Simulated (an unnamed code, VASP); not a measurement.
## KF: VASP beside the unnamed code

File INCAR:

```
SYSTEM = KF
PREC = Accurate
ENCUT = 520
EDIFF = 1E-6
ISMEAR = 0
SIGMA = 0.05
LREAL = .False.
LASPH = .True.
NELM = 80
ALGO = Normal
ISIF = 2
LWAVE = .False.
LCHARG = .False.
GGA = PE
NBANDS = 15
```

File KPOINTS:

```
Automatic mesh
0
Gamma
  8 8 8
  0 0 0
```

File POSCAR:

```
KF
1.0
    0.0000000000      2.7105354767      2.9138256375
    2.8054042184      0.0000000000      2.9138256375
    2.8054042184      2.7105354767      0.0000000000
K F
1 1
Direct
    0.0000000000      0.0000000000      0.0000000000
    0.5000000000      0.5000000000      0.5000000000
```

Input for the unnamed code:

```yaml
crystal:
  lattice:
    - [0.0, 2.7105354767, 2.9138256375]
    - [2.8054042184, 0.0, 2.9138256375]
    - [2.8054042184, 2.7105354767, 0.0]
  atoms:
    - { symbol: K, position: [0.0, 0.0, 0.0] }
    - { symbol: F, position: [0.5, 0.5, 0.5] }
basis:
  ecutwfc: 520.0
kpoints:
  mp_grid: { grid: [8, 8, 8] }
hamiltonian:
  xc: pbe
scf:
  occupations: { method: gaussian, width: 0.05 }
output:
  forces: true
  stress: true
  eigenvalues: true
```

Change from the starting cell: normal strain along x +0.0350, normal strain along z +0.0750.

Alike in both runs: task single point; functional PBE; k mesh 8 × 8 × 8; occupations gaussian, width 0.05 eV; no spin polarisation.

```csv
,VASP,unnamed code
version,VASP 6.6.1,unnamed code
potentials or method,"VASP PAW PBE potentials, release 64 (K_sv, F)","scalar-relativistic, plane waves, PAW"
plane-wave cutoff (eV),520,520
valence electrons in the cell,16,16
```

|  | VASP | unnamed code | unnamed code less VASP |
| --- | --- | --- | --- |
| gap on the k mesh at the Fermi level (eV) | 5.41 | 5.42 | +0.014 |
| least direct gap on the mesh (eV) | 5.41 | 5.42 | +0.014 |
| pressure (GPa) | -2.2 | -2.2 | +0.04 |
| traceless stress, the component that is largest in VASP (GPa) | 0.89 | 0.85 | -0.046 |

The functional is the same, so the differences come from potentials, cutoffs and numerics.

Run times:

|  | VASP | unnamed code |
| --- | --- | --- |
| wall time | not given | 1.8 s |
| run on | 1 core | 1 thread |
| processor | Intel Xeon Platinum 8259CL (Skylake/Cascade Lake) | Intel Xeon 6975P-C (Granite Rapids) |
| launch command | `mpirun -np 1 vasp_std > vasp.out` | `dft run input.yaml --threads 1 --pin off --max-ram 2048MiB --backend cpu --events-out ev --progress --plain --runs-dir out` |

Each time is that of a single run on a shared host, so it is rough. A run may also have computed things that aren't shown. The unnamed code was a development build. These times show the scale of the cost.
